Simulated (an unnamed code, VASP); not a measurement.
RbAs2: VASP beside the unnamed code

```
CELL_PARAMETERS angstrom
4.27594 -2.64761 0.00000
4.27594 2.64761 0.00000
0.00000 0.00000 8.58955
ATOMIC_POSITIONS crystal
Rb 0.33333 0.66667 0.75000
Rb 0.66667 0.33333 0.25000
As 0.91667 0.58333 0.75000
As 0.41667 0.08333 0.75000
As 0.08333 0.41667 0.25000
As 0.58333 0.91667 0.25000
```

Alike in both runs: task relaxation of cell and atoms; functional PBE; k mesh 4 × 4 × 2; occupations gaussian, width 0.1 eV; no spin polarisation.

|  | VASP | unnamed code |
| --- | --- | --- |
| version | VASP 6.6.1 | unnamed code |
| potentials or method | VASP PAW PBE potentials, release 64 (Rb_sv, As), cutoff 600 eV | scalar-relativistic, plane waves, PAW |
| valence electrons in the cell | 38 | 78 |

The unnamed code gave:

```
gap on the k mesh at the Fermi level, each at its own relaxed structure (eV) : none
relaxed volume (Å³/atom)                                                     : 46.32
relaxed length of the cell vector where the two differ most in proportion (Å)              : 10.027
```

Task: Estimate VASP's values.

Result: gap on the k mesh at the Fermi level, each at its own relaxed structure (eV): none; relaxed volume (Å³/atom): 69.79; relaxed length of the cell vector where the two differ most in proportion (Å): 13.654.

A gap of «none» marks a metal or a gap that the smearing closes. One of these differences is far larger than is usual between the two programs; its cause wasn't traced. VASP's potentials hold 38 valence electrons a cell and the unnamed code's 78, so a difference there can come from the potentials and not from the codes.

The k mesh is coarse, so the values compare programs but aren't converged. Noted on VASP's run: the volume moved by over 15 %.

Run times:

|  | VASP | unnamed code |
| --- | --- | --- |
| wall time | not given | 198 s |
| run on | 1 core | 1 thread |
| processor | Intel Xeon 6975P-C (Granite Rapids) | Arm Neoverse V1 |
| launch command | `mpirun -np 1 vasp_std > vasp.out` | `dft run input.yaml --threads 1 --pin off --max-ram 2560MiB --backend cpu --events-out ev --progress --plain --runs-dir out` |

Each time is that of a single run on a shared host, so it is rough. The unnamed code's time covers its whole relaxation, of 18 steps. The unnamed code was a development build. These times show the scale of the cost.
